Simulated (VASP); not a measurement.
# BeS (F-43m) in VASP: further runs

BeS is run at these levels: LDA; tasks: elastic constants.

Program: VASP 6.6.1. These are calculated values, not measurements. Logs are shortened: lines on timing, memory, paths and dates and some standing lists are left out, and cuts for length are marked.

### Step 1. The cell of the first run

The structure is cubic, space group F-43m (No. 216). Conventional cell: a = 4.612 Å, b = 4.612 Å, c = 4.612 Å, α = 90.00°, β = 90.00°, γ = 90.00°. Within 2.6 Å of Be (site symmetry -43m) lie 4 S at 2.00 Å. Within 2.6 Å of S (site symmetry -43m) lie 4 Be at 2.00 Å.

### Step 2. Elastic constants, LDA

Contents of INCAR:

```
SYSTEM = BeS
PREC = Accurate ; ENCUT = 600
EDIFF = 1E-8 ; ISMEAR = 0
SIGMA = 0.01 ; LREAL = .FALSE.
LASPH = .TRUE. ; NELM = 100
ALGO = Normal ; ISIF = 3
LWAVE = .FALSE. ; LCHARG = .FALSE.
IBRION = 6 ; NFREE = 2
POTIM = 0.015 ; NSW = 1
```

Contents of KPOINTS:

```
regular mesh
0
G
  10 10 10
  0 0 0
```

Contents of POSCAR:

```
BeS
1.0
    0.0000000000      2.3060648892      2.3060648892
    2.3060648892      0.0000000000      2.3060648892
    2.3060648892      2.3060648892      0.0000000000
Be S
1 1
Direct
    0.0000000000      0.0000000000      0.0000000000
    0.7500000000      0.7500000000      0.7500000000
```

Potentials or basis: VASP PAW LDA potentials, release 64 (Be, S).

Started as:

```
$ cat potpaw_LDA.64/Be/POTCAR potpaw_LDA.64/S/POTCAR > POTCAR
$ mpirun -np 1 vasp_std > vasp.out
```

OUTCAR:

```text
SYSTEM = BeS
   PREC = Accurate
   ENCUT = 600
   EDIFF = 1E-8
   ISMEAR = 0
   LREAL = .FALSE.
   LASPH = .TRUE.
   NELM = 100
   ISIF = 3
   IBRION = 6
   NFREE = 2
   POTIM = 0.015
   NSW = 1

 ion  position               nearest neighbor table
   1  0.000  0.000  0.000-   2 2.00   2 2.00   2 2.00   2 2.00
   2  0.750  0.750  0.750-   1 2.00   1 2.00   1 2.00   1 2.00

  LATTYP: Found a face centered cubic cell.
 ALAT       =     4.6121297784

  Lattice vectors:

 A1 = (   0.0000000000,   2.3060648892,   2.3060648892)
 A2 = (   2.3060648892,   0.0000000000,   2.3060648892)
 A3 = (   2.3060648892,   2.3060648892,   0.0000000000)

Analysis of symmetry for initial positions (statically):
=====================================================================
 Subroutine PRICEL returns:
 Original cell was already a primitive cell.

 Routine SETGRP: Setting up the symmetry group for a
 face centered cubic supercell.

 Subroutine GETGRP returns: Found 24 space group operations
 (whereof 24 operations were pure point group operations)
 out of a pool of 48 trial point group operations.

The static configuration has the point symmetry T_d .

Analysis of symmetry for dynamics (positions and initial velocities):
=====================================================================
 Subroutine PRICEL returns:
 Original cell was already a primitive cell.

 Routine SETGRP: Setting up the symmetry group for a
 face centered cubic supercell.

 Subroutine GETGRP returns: Found 24 space group operations
 (whereof 24 operations were pure point group operations)
 out of a pool of 48 trial point group operations.

The dynamic configuration has the point symmetry T_d .

 Subroutine INISYM returns: Found 24 space group operations
 (whereof 24 operations are pure point group operations),
 and found     1 'primitive' translations

----------------------------------------------------------------------------------------

                                     Primitive cell

  volume of cell :      24.5270

  direct lattice vectors                    reciprocal lattice vectors
     0.000000000  2.306064889  2.306064889    -0.216819571  0.216819571  0.216819571
     2.306064889  0.000000000  2.306064889     0.216819571 -0.216819571  0.216819571
     2.306064889  2.306064889  0.000000000     0.216819571  0.216819571 -0.216819571

  length of vectors
     3.261268242  3.261268242  3.261268242     0.375542513  0.375542513  0.375542513

  position of ions in fractional coordinates (direct lattice)
     0.000000000  0.000000000  0.000000000
     0.750000000  0.750000000  0.750000000

  ion indices of the primitive-cell ions
   primitive index   ion index
                 1           1
                 2           2

----------------------------------------------------------------------------------------

 KPOINTS: regular mesh

Automatic generation of k-mesh.
 Grid dimensions read from file:
 generate k-points for:   10   10   10
[... 109 lines left out ...]
  ---------------------------------------------------
  ext. energy  EPLUGINS =         0.00000000
  ---------------------------------------------------
  free energy    TOTEN  =       -11.01135943 eV

  energy without entropy =      -11.01135943  energy(sigma->0) =      -11.01135943

------------------------ aborting loop because EDIFF is reached ----------------------------------------

  FORCE on cell =-STRESS in cart. coord.  units (eV):
  Direction    XX          YY          ZZ          XY          YZ          ZX
  --------------------------------------------------------------------------------------
  -------------------------------------------------------------------------------------
  Total        2.3002743      2.3002743      2.3002743      0.0000000      0.0000000      0.0000000
  in kB      150.2607788    150.2607788    150.2607788      0.0000000      0.0000000      0.0000000
  external PRESSURE =     150.2607788 kB  Pullay stress =       0.0000000 kB
[... 89 lines left out ...]
  FREE ENERGIE OF THE ION-ELECTRON SYSTEM (eV)
  ---------------------------------------------------
  free  energy   TOTEN  =       -10.9729249306 eV

  energy  without entropy=      -10.9729249306  energy(sigma->0) =      -10.97292493

[... ionic steps 4 to 14 ...]

--------------------------------------- Ionic step       15  -------------------------------------------

 number of electron       8.0000000 magnetization

------------------------ aborting loop because EDIFF is reached ----------------------------------------
[... 67 lines left out ...]
--------------------------------------- Ionic step       17  -------------------------------------------

 number of electron       8.0000000 magnetization

 Free energy of the ion-electron system (eV)
  ---------------------------------------------------
  ext. energy  EPLUGINS =         0.00000000
  ---------------------------------------------------
  free energy    TOTEN  =       -11.00996148 eV

  energy without entropy =      -11.00996148  energy(sigma->0) =      -11.00996148

 E-fermi :   5.9033     XC(G=0): -10.6022

 val. band max:        5.7799889321   @ k =   0.0000   0.0000   0.0000
 cond. band min:       8.2515996655   @ k =   0.5000   0.5000   0.0000
 fundamental gap:      2.4716107334
 Fermi energy:         5.9032822818

 k-point     1 :       0.0000    0.0000    0.0000
  band No.  band energies     occupation
      1      -9.0429      2.00000
      2       5.6579      2.00000
      3       5.7206      2.00000
      4       5.7800      2.00000
      5      11.1282      0.00000
      6      11.1522      0.00000
      7      11.1806      0.00000
      8      12.7449      0.00000
[... 243 lines left out ...]
 k-point    24 :       0.4000    0.3000    0.0000
  band No.  band energies     occupation
      1      -7.0314      2.00000
      2       0.9513      2.00000
      3       2.6871      2.00000
      4       3.0125      2.00000
      5       9.4001      0.00000
      6      11.3264      0.00000
      7      16.5150      0.00000
      8      16.5964      0.00000

 [... further k-points ...]

------------------------ aborting loop because EDIFF is reached ----------------------------------------

  FORCE on cell =-STRESS in cart. coord.  units (eV):
  Direction    XX          YY          ZZ          XY          YZ          ZX
  --------------------------------------------------------------------------------------
  -------------------------------------------------------------------------------------
  Total        2.3006006      2.3040178      2.3040178      0.0000000     -0.1406248      0.0000000
  in kB      150.2820962    150.5053166    150.5053166      0.0000000     -9.1860324      0.0000000
  external PRESSURE =     150.4309098 kB  Pullay stress =       0.0000000 kB
[... 17 lines left out ...]
  FREE ENERGIE OF THE ION-ELECTRON SYSTEM (eV)
  ---------------------------------------------------
  free  energy   TOTEN  =       -11.0099614798 eV

  energy  without entropy=      -11.0099614798  energy(sigma->0) =      -11.00996148

 INTERNAL STRAIN TENSORS FROM STRAINED CELLS
 ============================================

 INTERNAL STRAIN TENSOR FOR ION    1 for displacements in x,y,z  (eV/Angst):
          X           Y           Z          XY          YZ          ZX
  --------------------------------------------------------------------------------
  x    -0.00000     0.00000    -0.00000    -0.00000    -9.36332     0.00000
  y     0.00000    -0.00000    -0.00000    -0.00000     0.00000    -9.36321
  z     0.00000     0.00000    -0.00000    -9.36228     0.00000     0.00000

 INTERNAL STRAIN TENSORS FROM DISPLACED ATOMS
 ============================================

 INTERNAL STRAIN TENSOR FOR ION    1 for displacements in x,y,z  (eV/Angst):
          X           Y           Z          XY          YZ          ZX
  --------------------------------------------------------------------------------
  x     0.00000     0.00000     0.00000     0.00000    -9.36115     0.00000
  y     0.00000     0.00000     0.00000     0.00000     0.00000    -9.36115
  z     0.00000     0.00000     0.00000    -9.36115     0.00000     0.00000

 INTERNAL STRAIN TENSOR FOR ION    2 for displacements in x,y,z  (eV/Angst):
          X           Y           Z          XY          YZ          ZX
  --------------------------------------------------------------------------------
  x     0.00000     0.00000     0.00000     0.00000     9.36936     0.00000
  y     0.00000     0.00000     0.00000     0.00000     0.00000     9.36936
  z     0.00000     0.00000     0.00000     9.36936     0.00000     0.00000

 Eigenvectors and eigenvalues of the dynamical matrix
 ----------------------------------------------------

   1 f  =   20.777453 THz   130.548588 2PiTHz  693.061235 cm-1    85.928603 meV
             X         Y         Z           dx          dy          dz
      0.000000  0.000000  0.000000     0.000000    0.883517    0.000000
      3.459097  3.459097  3.459097     0.000000   -0.468399    0.000000
[... 21 lines left out ...]
   6 f/i=    0.000214 THz     0.001343 2PiTHz    0.007132 cm-1     0.000884 meV
             X         Y         Z           dx          dy          dz
      0.000000  0.000000  0.000000     0.000000    0.000000   -0.468399
      3.459097  3.459097  3.459097     0.000000    0.000000   -0.883517

--------------------------------------------------------------------------------------------------------

 ELASTIC MODULI CONTR FROM IONIC RELAXATION (kBar)
 Direction    XX          YY          ZZ          XY          YZ          ZX
 --------------------------------------------------------------------------------
 XX          -0.0000     -0.0000     -0.0000      0.0000      0.0000      0.0000
 YY          -0.0000     -0.0000     -0.0000      0.0000      0.0000      0.0000
 ZZ          -0.0000     -0.0000     -0.0000      0.0000      0.0000      0.0000
 XY           0.0000      0.0000      0.0000   -461.0348      0.0000      0.0000
 YZ           0.0000      0.0000      0.0000      0.0000   -461.0348      0.0000
 ZX           0.0000      0.0000      0.0000      0.0000      0.0000   -461.0348
 --------------------------------------------------------------------------------

 TOTAL ELASTIC MODULI (kBar)
 Direction    XX          YY          ZZ          XY          YZ          ZX
 --------------------------------------------------------------------------------
 XX        2108.7708   1051.0303   1051.0303     -0.0000      0.0000      0.0000
 YY        1051.0303   2108.7708   1051.0303     -0.0000     -0.0000     -0.0000
 ZZ        1051.0303   1051.0303   2108.7708      0.0000     -0.0000      0.0000
 XY          -0.0000     -0.0000      0.0000   1016.7484      0.0000      0.0000
 YZ           0.0000     -0.0000     -0.0000      0.0000   1016.7484      0.0000
 ZX           0.0000     -0.0000      0.0000      0.0000      0.0000   1016.7484
 --------------------------------------------------------------------------------
```

It took 5.4 min on 1 thread of Intel Xeon Platinum 8488C (Sapphire Rapids), shared host; peak memory 0.27 GiB.

Results:

```
Elastic constants C11, C12, C44                         : 226, 120, 102 GPa
Voigt bulk modulus                                      : 155 GPa
Highest phonon frequency at Γ, LO-TO splitting left out : 693 cm⁻¹
```

Phonon frequencies in cm⁻¹ (negative: imaginary):
| q point | frequencies |
| --- | --- |
| (0.000, 0.000, 0.000) | 0 0 0 693 693 693 |

Elastic tensor in Voigt notation (GPa, in the Cartesian axes of the cell as first typed):
```
226 120 120   0   0   0
120 226 120   0   0   0
120 120 226   0   0   0
  0   0   0 102   0   0
  0   0   0   0 102   0
  0   0   0   0   0 102
```

Clamped-ion elastic tensor (GPa):
```
226 120 120   0   0   0
120 226 120   0   0   0
120 120 226   0   0   0
  0   0   0 148   0   0
  0   0   0   0 148   0
  0   0   0   0   0 148
```

Pressure term: the cell is under a pressure of 15.0 GPa, the mean of the first three numbers on OUTCAR's first "in kB" line. By convention, VASP's IBRION = 6 tables give the curvature of the energy in logarithmic strain, while the moduli and stability follow from the slopes of stress against strain. In a stressed cell the two differ by the pressure in the nine constants of the upper-left block (C11, C12, …, C33). So 15.0 GPa was added to those nine, and the others, such as C44, are unchanged. That makes C11 226 GPa in place of 211, and the Voigt bulk modulus 155 GPa in place of 140. The table in the OUTCAR excerpt is as VASP printed it.

Caveat: the cell is under stress, which shifts elastic constants.

### Step 3. Elastic constants, LDA

This run uses another cell than the first one, of 12.69 Å³/atom.

Contents of INCAR:

```
ALGO = Normal ; EDIFF = 1E-8
ENCUT = 600 ; GGA = CA
IBRION = 6 ; ISIF = 3
ISMEAR = 0 ; LASPH = True
LCHARG = False ; LREAL = False
LWAVE = False ; NBANDS = 11
NELM = 100 ; NFREE = 2
NSW = 1 ; POTIM = 0.015
PREC = Accurate ; SIGMA = 0.01
```

Contents of KPOINTS:

```
k-points
0
Gamma
  10 10 10
```

Contents of POSCAR:

```
BeS
1.0
    0.0000000000      2.3323170487      2.3323170487
    2.3323170487      0.0000000000      2.3323170487
    2.3323170487      2.3323170487      0.0000000000
Be S
1 1
Direct
    0.0000000000      0.0000000000      0.0000000000
    0.7500000000      0.7500000000      0.7500000000
```

Potentials or basis: VASP PAW LDA potentials, release 64 (Be, S).

Started as:

```
$ cat potpaw_LDA.64/Be/POTCAR potpaw_LDA.64/S/POTCAR > POTCAR
$ mpirun -np 1 vasp_std > vasp.out
```

It took 7.1 min on 1 thread of Intel Xeon Platinum 8488C (Sapphire Rapids), shared host; peak memory 0.28 GiB.

It converged, with:

| Quantity | Value |
| --- | --- |
| Elastic constants C11, C12, C44 | 208, 104, 98 GPa |
| Voigt bulk modulus | 138 GPa |
| Highest phonon frequency at Γ, LO-TO splitting left out | 662 cm⁻¹ |

Phonon frequencies in cm⁻¹ (negative: imaginary):
```csv
q point,frequencies
"(0.000, 0.000, 0.000)",0 0 0 662 662 662
```

Elastic tensor in Voigt notation (GPa, in the Cartesian axes of the cell as first typed):
```
208 104 104   0   0   0
104 208 104   0   0   0
104 104 208   0   0   0
  0   0   0  98   0   0
  0   0   0   0  98   0
  0   0   0   0   0  98
```

Clamped-ion elastic tensor (GPa):
```
208 104 104   0   0   0
104 208 104   0   0   0
104 104 208   0   0   0
  0   0   0 134   0   0
  0   0   0   0 134   0
  0   0   0   0   0 134
```

Pressure term: here the cell is under a pressure of 10.0 GPa, so 10.0 GPa was added to the nine constants of the upper-left block (C11, C12, …, C33). That makes C11 208 GPa in place of 198, and the Voigt bulk modulus 138 GPa in place of 128.

Caveat: the cell is under stress, which shifts elastic constants.

(Continued in part 2 of 2.)
